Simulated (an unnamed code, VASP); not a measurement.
Two plane-wave programs on BaTiO3

```xyz
5
Lattice="4.0576 0.0161 0.0102 0.0047 4.0573 0.0521 0.0119 -0.0302 4.0650" Properties=species:S:1:pos:R:3 pbc="T T T"
Ba    0.0016   -0.0836   -0.0323
Ti    1.9812    1.8809    1.9715
O     2.0989    2.0182    0.1142
O     0.1191    1.9967    2.0970
O     2.1036    0.0180    2.0765
```

Alike in both runs: functional PBE; k mesh 8 × 8 × 8; occupations gaussian, width 0.02 eV; no spin polarisation.

The unnamed code relaxed the structure, and its values are those at the end. VASP's run is a single point on that final structure, the one shown.

|  | VASP | unnamed code |
| --- | --- | --- |
| version | VASP 6.6.1 | unnamed code |
| potentials or method | VASP PAW PBE potentials, release 64 (Ba_sv, Ti_sv, O) | scalar-relativistic, plane waves, PAW |
| plane-wave cutoff (eV) | 600 | 420 |
| valence electrons in the cell | 40 | 40 |

```csv
,VASP,unnamed code,unnamed code less VASP
gap on the k mesh at the Fermi level (eV),2.58,2.62,+0.043
least direct gap on the mesh (eV),3.09,3.10,+0.018
pressure (GPa),1.4,0.0,-1.40
rms of the force components (eV/Å),0.035,0.000,-0.0345
```

Neither program's run includes spin-orbit coupling.

How long it took:

|  | unnamed code | VASP |
| --- | --- | --- |
| wall time | 8.6 min | not given |
| run on | 1 thread | 1 core |
| processor | Intel Xeon Platinum 8559C (Emerald Rapids) | virtual AMD Turin |
| launch command | `dft run input.yaml --threads 1 --pin off --max-ram 3072MiB --backend cpu --events-out ev --progress --plain --runs-dir out` | `mpirun -np 1 vasp_std > vasp.out` |

Each time is that of a single run on a shared host, so it is rough. The unnamed code's time covers its whole relaxation, of 15 steps. The unnamed code was a development build.
